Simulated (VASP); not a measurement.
The system is GaGe3.

```
Ga Ge
1.0
     4.66000    0.00000    0.00000
     0.00000    4.66000    0.00000
     0.00000    0.00000    4.66000
Ga Ge
1 3
Direct
  0.00000 0.00000 0.00000
  0.50000 0.00000 0.00000
  0.00000 0.00000 0.50000
  0.00000 0.50000 0.00000
```

```yaml
Program: VASP 6.6.1
Task: relaxation of cell and atoms
Functional: PBE
Potentials_or_basis: VASP PAW PBE potentials, release 64 (Ga_d, Ge_d)
Cutoff: 500 eV
k_mesh: 5 × 5 × 5
Occupations: gaussian, width 0.1 eV
Spin: no spin polarisation
```

At the start: pressure 12.3 GPa; volume 25.30 Å³/atom.

Task: How do energy, volume and symmetry change on relaxing?

Result: Over 4 steps the energy falls by 201.6 meV/atom and the volume is 31.85 Å³/atom (+25.9 %); space group Pm-3m (No. 221, to 0.1 Å) before and after.

The path:
```
step  energy change (eV)  largest force (eV/Å)  pressure (GPa)  volume (Å³)
   1              0.0000                0.0000           12.27       101.19
   2             -0.7881                0.0000           -1.11       132.30
   3             -0.8061                0.0000            0.12       126.84
   4             -0.8063                0.0000           -0.03       127.39
```

Final structure:
```
CELL_PARAMETERS angstrom
5.03173 0.00000 0.00000
0.00000 5.03173 0.00000
0.00000 0.00000 5.03173
ATOMIC_POSITIONS crystal
Ga 0.00000 0.00000 0.00000
Ge 0.50000 0.00000 0.00000
Ge 0.00000 0.00000 0.50000
Ge 0.00000 0.50000 0.00000
```

Caveat: the volume moved by over 15 % at a fixed basis, so the end points are rough; an odd number of electrons without spin polarisation forces a metal; a magnetic or distorted state may lie lower.

Run time: the PBE cell relaxation behind this (4 atoms in its input) took 1.7 min of wall time on one MPI rank of Intel Xeon 8481C. Command: `mpirun -np 1 vasp_std > vasp.out`. The host was shared with other jobs.
